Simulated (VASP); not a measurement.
Runs of VASP 6.6.1 on InP. The structure is that of space group F-43m (No. 216), or close to it. The cells are those of the table. 

| level | cell | k mesh | cutoff (eV) | gap on the mesh (eV) | pressure (GPa) |
| --- | --- | --- | --- | --- | --- |
| PBE | a = 4.177 Å, angles 60.0°, 2 atoms | 4 × 4 × 4 | 500 | (a) | 1.8 |
| PBE | a = 4.206, b = 4.206, c = 4.177 Å, angles 60.2, 60.2, 59.6°, 2 atoms | 4 × 4 × 4 | 500 | 0.47 | 0.9 |
| r2SCAN | a = 4.177 Å, angles 60.0°, 2 atoms | 8 × 8 × 8 | 520 | 1.03 | -0.1 |
| r2SCAN | a = 4.206, b = 4.206, c = 4.177 Å, angles 60.2, 60.2, 59.6°, 2 atoms | 8 × 8 × 8 | 520 | 0.93 | (b) |
| r2SCAN | a = 4.178, b = 4.178, c = 4.241 Å, angles 59.5, 59.5, 59.0°, 2 atoms | 8 × 8 × 8 | 520 | 0.91 | -0.1 |

Alike in all rows: task single point; potentials or basis VASP PAW PBE potentials, release 64 (In_d, P); no spin polarisation; smearing gaussian 0.01 eV.

Problem. Estimate the missing entries.

Solution. (a) 0.57; (b) -1.0.

Caveats: some runs use coarse meshes; spin-orbit coupling is left out, which moves the levels of the heavy elements; the PAW data sets were made with another functional, which shifts forces and pressure a little (some runs).

A k mesh can miss the band edges, and the runs leave out spin-orbit coupling on In.

Wall time of the runs with 2 atoms in the input: PBE single point (2 runs), 20 to 29 s each; r2SCAN single point (3 runs), 2.1 to 5.3 min each. They ran on one MPI rank of AMD EPYC 7R13. Launch command: `mpirun -np 1 vasp_std > vasp.out`. Each time covers all that its run computed. The hosts were shared with other jobs.
